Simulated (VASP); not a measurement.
# RuF2 in VASP: notebook, part 2 of 2

VASP 6.6.1.

## Step 3: Single point, PBE

This run uses another cell than the first one.

File INCAR:

```
SYSTEM = RuF2
ALGO = Normal
DIPOL = 0.5 0.5 0.296
EDIFF = 1E-7
ENCUT = 520
GGA = PE
IDIPOL = 3
ISIF = 2
ISMEAR = -1
LASPH = .TRUE.
LCHARG = .TRUE.
LDIPOL = .TRUE.
LELF = .TRUE.
LREAL = .FALSE.
LVACPOTAV = .TRUE.
LVHAR = .TRUE.
LWAVE = .FALSE.
NBANDS = 21
NELM = 60
PREC = Accurate
SIGMA = 0.02
```

File KPOINTS:

```
k-points
0
G
  12 12 1
  0 0 0
```

File POSCAR:

```
RuF2
1.0
    2.6376268268      0.0000000000      0.0000000000
   -1.3188134134      2.2842518377      0.0000000000
    0.0000000000      0.0000000000     30.4036028602
Ru F
1 2
Direct
    0.3333333333      0.6666666667      0.2960175491
    0.6666666667      0.3333333333      0.3497626172
    0.6666666667      0.3333333333      0.2422724809
```

Potentials or basis: VASP PAW PBE potentials, release 64 (Ru_pv, F).

Command:

```bash
$ cat potpaw_PBE.64/Ru_pv/POTCAR potpaw_PBE.64/F/POTCAR > POTCAR
$ mpirun -np 1 vasp_std > vasp.out
```

OUTCAR:

```text
SYSTEM = RuF2
   EDIFF = 1E-7
   ENCUT = 520
   GGA = PE
   ISIF = 2
   ISMEAR = -1
   LASPH = .TRUE.
   LREAL = .FALSE.
   NELM = 60
   PREC = Accurate

 ion  position               nearest neighbor table
   1  0.333  0.667  0.296-   2 2.23   2 2.23   2 2.23   3 2.23   3 2.23   3 2.23
   2  0.667  0.333  0.350-   1 2.23   1 2.23   1 2.23
   3  0.667  0.333  0.242-   1 2.23   1 2.23   1 2.23

  LATTYP: Found a hexagonal cell.
 ALAT       =     2.6376268268
 C/A-ratio  =    11.5268780827

  Lattice vectors:

 A1 = (   2.6376268268,   0.0000000000,   0.0000000000)
 A2 = (  -1.3188134134,   2.2842518377,   0.0000000000)
 A3 = (   0.0000000000,   0.0000000000,  30.4036028602)

Analysis of symmetry for initial positions (statically):
=====================================================================
 Subroutine PRICEL returns:
 Original cell was already a primitive cell.

 Routine SETGRP: Setting up the symmetry group for a
 hexagonal supercell.

 Subroutine GETGRP returns: Found 12 space group operations
 (whereof  6 operations were pure point group operations)
 out of a pool of 24 trial point group operations.

The static configuration has the point symmetry C_3v.
[... 163 lines left out ...]
 E-fermi :  -5.5536     XC(G=0):  -2.4320

 val. band max:       -5.5713562261   @ k =   0.0833   0.0833   0.0000
 cond. band min:      -5.4486039723   @ k =   0.0833   0.0000   0.0000
 fundamental gap:      0.1227522538
 Fermi energy:        -5.5536159591

 k-point     1 :       0.0000    0.0000    0.0000
  band No.  band energies     occupation
      1     -49.3676      2.00000
      2     -48.7556      2.00000
      3     -48.7556      2.00000
      4     -29.0795      2.00000
      5     -28.8024      2.00000
      6     -12.9698      2.00000
[... 445 lines left out ...]
     20       7.7692      0.00000
     21      10.1545      0.00000

------------------------ aborting loop because EDIFF is reached ----------------------------------------

  FORCE on cell =-STRESS in cart. coord.  units (eV):
  Direction    XX          YY          ZZ          XY          YZ          ZX
  --------------------------------------------------------------------------------------
  -------------------------------------------------------------------------------------
  Total        1.2204557      1.2204557      1.3106369     -0.0000000      0.0000000      0.0000000
  in kB       10.6745660     10.6745660     11.4633249     -0.0000000      0.0000000      0.0000000
  external PRESSURE =      10.9374857 kB  Pullay stress =       0.0000000 kB

 VOLUME and BASIS-vectors are now :
 -----------------------------------------------------------------------------
  energy-cutoff  :      520.00
  volume of cell :      183.18
      direct lattice vectors                 reciprocal lattice vectors
     2.637626827  0.000000000  0.000000000     0.379128689  0.218890050  0.000000000
    -1.318813413  2.284251838  0.000000000     0.000000000  0.437780101  0.000000000
     0.000000000  0.000000000 30.403602860     0.000000000  0.000000000  0.032890839

 POSITION                                       TOTAL-FORCE (eV/Angst)
 -----------------------------------------------------------------------------------
     -0.00000      1.52283      9.00000        -0.000000      0.000000     -0.000000
      1.31881      0.76142     10.63404        -0.000000     -0.000000      0.432403
      1.31881      0.76142      7.36596         0.000000     -0.000000     -0.432403
 -----------------------------------------------------------------------------------
    total drift:                                0.000002     -0.000001      0.000149

  FREE ENERGIE OF THE ION-ELECTRON SYSTEM (eV)
  ---------------------------------------------------
  free  energy   TOTEN  =       -14.3392478275 eV

  energy  without entropy=      -14.3368523106  energy(sigma->0) =      -14.33805007

 vacuum level on the upper side and lower side of the slab         2.362         2.362
```

stdout:

```text
POSCAR found type information on POSCAR RuF
 POSCAR found :  2 types and       3 ions
 scaLAPACK will be used
 LDA part: xc-table for (Slater+PW92), standard interpolation
 POSCAR, INCAR and KPOINTS ok, starting setup
 FFT: planning ... GRIDC
 FFT: planning ... GRID_SOFT
 FFT: planning ... GRID
 WAVECAR not read
 entering main loop
 -----------------------------------------------------------------------------
|                                                                             |
|           W    W    AA    RRRRR   N    N  II  N    N   GGGG   !!!           |
|           W    W   A  A   R    R  NN   N  II  NN   N  G    G  !!!           |
|           W    W  A    A  R    R  N N  N  II  N N  N  G       !!!           |
|           W WW W  AAAAAA  RRRRR   N  N N  II  N  N N  G  GGG   !            |
|           WW  WW  A    A  R   R   N   NN  II  N   NN  G    G                |
|           W    W  A    A  R    R  N    N  II  N    N   GGGG   !!!           |
|                                                                             |
|     Did not find any points to average over, which means that no vacuum     |
|     field-free region was found. Please increase the size of  your cell     |
|     in the dimension of the dipole correction to obtain accurate            |
|     workfunction values.                                                    |
|                                                                             |
 -----------------------------------------------------------------------------
```

Wall time 2.7 min (1 thread of Oxide Virtual Turin-like, shared host); peak memory 0.28 GiB.

What came out:

```
Free energy            : -14.3392 eV
Largest force          : 0.432 eV/Å
Band gap on the k mesh : zero (bands 14 and 15 overlap by 0.64 eV)
```

Forces on the atoms (eV/Å):
```
Ru   0.000  0.000  0.000
F    0.000  0.000  0.432
F    0.000  0.000 -0.432
```

## Step 4: Single point, r2SCAN

This run uses another cell than the first one.

POSCAR is that of step 3.

File INCAR.step1:

```
ALGO = Normal
DIPOL = 0.5 0.5 0.296
EDIFF = 1E-4
ENCUT = 520
GGA = PE
IDIPOL = 3
ISMEAR = -1
LASPH = T
LCHARG = F
LDIPOL = T
LREAL = F
LWAVE = T
NBANDS = 21
NELM = 100
PREC = Accurate
SIGMA = 0.02
```

File INCAR.step2:

```
ALGO = Normal
DIPOL = 0.5 0.5 0.296
EDIFF = 1E-6
ENCUT = 520
IDIPOL = 3
ISIF = 2
ISMEAR = -1
ISTART = 1
LASPH = T
LCHARG = T
LDIPOL = T
LELF = T
LMIXTAU = T
LREAL = F
LVACPOTAV = T
LVHAR = T
LWAVE = F
METAGGA = R2SCAN
NBANDS = 21
NELM = 100
PREC = Accurate
SIGMA = 0.02
```

File KPOINTS:

```
k-points
0
Gamma
  12 12 1
```

Command:

```bash
$ cat potpaw_PBE.64/Ru_pv/POTCAR potpaw_PBE.64/F/POTCAR > POTCAR
$ cp INCAR.step1 INCAR
$ mpirun -np 1 vasp_std > vasp.out
$ cp INCAR.step2 INCAR
$ mpirun -np 1 vasp_std > vasp.out
```

Run time: 12 min. Hardware: 1 thread of Oxide Virtual Turin-like, shared host; peak memory 0.32 GiB.

Results (log left out):

- Free energy: -33.3713 eV
- Largest force: 0.101 eV/Å
- Band gap on the k mesh: zero (bands 14 and 15 overlap by 0.63 eV)
- Work function of the upper face: 8.29 eV
- Work function of the lower face: 8.29 eV

Forces on the atoms (eV/Å):
```
Ru   0.000  0.000  0.000
F    0.000  0.000  0.101
F    0.000  0.000 -0.101
```

Levels at points of the mesh, in eV from the Fermi level:
| k point | band 12 | band 13 | band 14 | band 15 | band 16 | band 17 |
| --- | --- | --- | --- | --- | --- | --- |
| (0.00, 0.00, 0.00) | -3.48 | -1.74 | -1.74 | 0.21 | 0.21 | 3.16 |
| (0.50, 0.00, 0.00) | -3.63 | -0.24 | 0.44 | 0.71 | 1.39 | 6.76 |

Caveat: the PAW data sets were made with another functional, which shifts forces and pressure a little.

## Step 5: The runs side by side

```csv
level,cell,gap on the mesh (eV),largest force (eV/Å)
PBE,"a = 2.670, b = 2.670, c = 28.762 Å, angles 90.0, 90.0, 120.0°, 3 atoms, atomic positions A",none,0.03
PBE,"a = 2.638, b = 2.638, c = 30.404 Å, angles 90.0, 90.0, 120.0°, 3 atoms, atomic positions B",none,0.43
r2SCAN,"a = 2.638, b = 2.638, c = 30.404 Å, angles 90.0, 90.0, 120.0°, 3 atoms, atomic positions B",none,0.10
```

Alike in all rows: task single point; potentials or basis VASP PAW PBE potentials, release 64 (Ru_pv, F); no spin polarisation; k mesh 12 × 12 × 1; cutoff (eV) 520; smearing fermi-dirac 0.02 eV.

Caveats: the PAW data sets were made with another functional, which shifts forces and pressure a little (at least some runs).

Absolute energies hang on the potentials; compare differences alone.

The gap in the log of VASP goes by the Fermi energy; the results here count the filled bands.